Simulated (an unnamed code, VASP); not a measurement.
## Mg3Zr in VASP and in the unnamed code

INCAR

```
SYSTEM = Mg3Zr
  PREC = Accurate
  ENCUT = 520
  EDIFF = 1E-7
  ISMEAR = 0
  SIGMA = 0.05
  LREAL = .FALSE.
  LASPH = .TRUE.
  NELM = 100
  ALGO = Normal
  ISIF = 2
  LWAVE = .FALSE.
  LCHARG = .FALSE.
  NBANDS = 17
```

Contents of KPOINTS:

```
regular mesh
0
G
  5 5 5
  0 0 0
```

Contents of POSCAR:

```
Mg3Zr
1.0
    0.0000000000      3.5255800000      3.5255800000
    3.5255800000      0.0000000000      3.5255800000
    3.5255800000      3.5255800000      0.0000000000
Mg Zr
3 1
Direct
    0.0071398657     -0.0046685471      0.0011311583
    0.2461740347      0.2641873983      0.2256118201
    0.7443165898      0.7742822346      0.7385050370
    0.5207795393      0.4860485259      0.5090740514
```

Input for the unnamed code:

```yaml
crystal:
  lattice:
    - [0.0, 3.52558, 3.52558]
    - [3.52558, 0.0, 3.52558]
    - [3.52558, 3.52558, 0.0]
  atoms:
    - { symbol: Mg, position: [0.007139865696855682, -0.004668547070405543, 0.0011311583458550676] }
    - { symbol: Mg, position: [0.24617403471857202, 0.26418739825116216, 0.2256118200726638] }
    - { symbol: Mg, position: [0.7443165897715308, 0.7742822346254502, 0.7385050369834406] }
    - { symbol: Zr, position: [0.5207795393111263, 0.4860485258577919, 0.509074051386164] }
kpoints:
  mp_grid:
    grid: [5, 5, 5]
hamiltonian:
  xc: lda
scf:
  occupations:
    method: gaussian
    width: 0.05
output:
  forces: true
  stress: true
```

Alike in both runs: task single point; functional LDA; k mesh 5 × 5 × 5; occupations gaussian, width 0.05 eV; no spin polarisation.

|  | VASP | unnamed code |
| --- | --- | --- |
| version | VASP 6.6.1 | unnamed code |
| potentials or method | VASP PAW LDA potentials, release 64 (Mg, Zr_sv) | plane waves, PAW |
| plane-wave cutoff (eV) | 520 | 420 |
| valence electrons in the cell | 18 | 42 |

|  | VASP | unnamed code | unnamed code less VASP |
| --- | --- | --- | --- |
| pressure (GPa) | -3.2 | -2.9 | +0.38 |
| traceless stress, the component that is largest in VASP (GPa) | -0.46 | -0.46 | 0.000 |
| rms of the force components (eV/Å) | 0.403 | 0.401 | -0.0029 |

LDA's correlation is that of Perdew and Zunger in VASP and of Perdew and Wang (1992) in the unnamed code. Atom by atom the forces differ by 0.003 eV/Å (rms over components). VASP's potentials hold 18 valence electrons a cell and the unnamed code's 42, so a difference there can come from the potentials and not from the codes.
